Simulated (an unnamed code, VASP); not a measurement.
**Two plane-wave programs on ScAl3N4**

```xyz
16
Lattice="5.0744 -2.9250 -0.0111 -3.3888 -0.0302 -4.2225 3.4296 5.9307 0.0073" Properties=species:S:1:pos:R:3 pbc="T T T"
Sc    1.6396   -0.9886   -0.0145
Sc    3.4378   -1.9414   -2.1097
Al    5.1014   -0.9013    0.0195
Al    3.4109    2.0011   -0.0229
Al    6.7875    1.9519   -0.0056
Al    1.7194    1.0489   -2.1113
Al    5.0961    0.9996   -2.0939
Al    3.4055    3.9020   -2.1364
N     1.5924   -0.9035   -2.1692
N     0.1125    2.0494   -2.0816
N     3.4317    1.9559   -2.1280
N     1.7057    4.8226   -2.0678
N     3.4849   -2.0265    0.0451
N     1.7268    1.1031   -0.0380
N     5.0753    1.0448    0.0111
N     3.3200    3.8763   -0.0242
```

Alike in both runs: task relaxation of cell and atoms; functional PBEsol; k mesh 4 × 4 × 2; occupations gaussian, width 0.02 eV; no spin polarisation.

```csv
,VASP,unnamed code
version,VASP 6.6.1,unnamed code
potentials or method,"VASP PAW PBE potentials, release 64 (Sc_sv, Al, N)","scalar-relativistic, plane waves, PAW"
plane-wave cutoff (eV),600,420
valence electrons in the cell,80,80
```

|  | VASP | unnamed code | unnamed code less VASP |
| --- | --- | --- | --- |
| gap on the k mesh at the Fermi level, each at its own relaxed structure (eV) | 2.22 | 2.25 | +0.029 |
| relaxed volume (Å³/atom) | 10.61 | 10.60 | -0.009 |

VASP's potentials were made for PBE, not for PBEsol, and the unnamed code warns of the same on its side.

The k mesh is coarse, so the values compare programs but aren't converged.

Run times:

|  | VASP | unnamed code |
| --- | --- | --- |
| wall time | not given | 7.3 s |
| run on | 1 core | 8 threads |
| processor | virtual AMD Turin | Intel Xeon 6975P-C (Granite Rapids) |
| launch command | `mpirun -np 1 vasp_std > vasp.out` | `dft run input.yaml --threads 8 --pin off --max-ram 24576MiB --backend cpu --events-out ev --progress --plain --runs-dir out` |

Each run was timed once on a shared host, so it is rough. The unnamed code's time covers its whole relaxation, of 7 steps. The unnamed code was a development build. These times show the scale of the cost.
